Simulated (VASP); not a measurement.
Crystal: MnSe.

```
Mn Se
1.0
     0.00000    2.72000    2.72000
     2.72000    0.00000    2.72000
     2.72000    2.72000    0.00000
Mn Se
1 1
Cartesian
  0.0000 0.0000 0.0000
  2.7200 2.7200 2.7200
```

Base run:

| Property | Result |
| --- | --- |
| Program | VASP 6.6.1 |
| Functional | PBEsol |
| Potentials or basis | VASP PAW PBE potentials, release 64 (Mn_pv, Se) |
| Cutoff | 500 eV |
| k mesh | 11 × 11 × 11 |
| Occupations | fermi-dirac, width 0.1 eV |
| Spin | collinear spin, ferromagnetic start |
| Starting moments | [5.2, 0.0] μB |

Its results: pressure -5.3 GPa; net moment 4.67 μB per cell; site moments Mn +4.22; Se +0.09 μB.

**Question.** The run is repeated on the same cell with these changes: functional from PBEsol to BLYP. What comes out?

**Answer.** Pressure 2.3 GPa; net moment 4.58 μB per cell; site moments Mn +4.15; Se +0.11 μB.

BLYP binds less tightly than PBEsol, so the same cell stands under more pressure.

Caveats: the PAW data sets were made with another functional, which shifts forces and pressure a little; a cell with one magnetic atom can't hold antiferromagnetic order, which such compounds often take; the cell stands under tension (at least some runs).

Wall times with 2 atoms in the input: BLYP single point, 84 s; PBEsol single point, 86 s. They ran on one MPI rank of Intel Xeon Platinum 8259CL (Skylake/Cascade Lake). Launch command: `mpirun -np 1 vasp_std > vasp.out`. Each time covers all that its run computed. The hosts were shared, so the times are rough.
